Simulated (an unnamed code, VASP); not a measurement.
## Two plane-wave programs on TiAl5

```
Ti Al
1.0
     3.05169    0.00000    0.00000
    -1.52584    2.64284    0.00000
     0.00000    0.00000   15.27029
Ti Al
1 5
Direct
  0.00000 0.00000 0.00000
  0.66667 0.33333 0.16976
  0.00000 0.00000 0.33337
  0.66667 0.33333 0.50000
  0.00000 0.00000 0.66663
  0.66667 0.33333 0.83024
```

Change from the starting cell: species swapped into the Li5Mg type (P-6m2, No. 187).

Alike in both runs: task relaxation of cell and atoms; functional PBE; k mesh 6 × 6 × 1; occupations gaussian, width 0.1 eV; no spin polarisation.

|  | VASP | unnamed code |
| --- | --- | --- |
| version | VASP 6.6.1 | unnamed code |
| potentials or method | VASP PAW PBE potentials, release 64 (Ti_sv, Al), cutoff 600 eV | scalar-relativistic, plane waves, PAW |
| valence electrons in the cell | 27 | 27 |

```csv
,VASP,unnamed code,unnamed code less VASP
"gap on the k mesh at the Fermi level, each at its own relaxed structure (eV)",none,none,-
relaxed volume (Å³/atom),16.64,16.64,+0.001
relaxed length of the cell vector where the two differ most in proportion (Å),13.870,13.889,+0.0192
```

A gap of «none» marks a metal or a gap that the smearing closes.

The k mesh is coarse, so the values compare programs but aren't converged. Noted on VASP's run: the volume moved by over 15 %.

Time and hardware:

- unnamed code: 11 s of wall time on 1 thread of an Arm Neoverse V1, started by `dft run input.yaml --threads 1 --pin off --max-ram 2560MiB --backend cpu --events-out ev --progress --plain --runs-dir out`.

Each time is that of a single run on a shared host, so it is rough. The unnamed code's time covers its whole relaxation, of 5 steps. The unnamed code was a development build. These times show the scale of the cost.
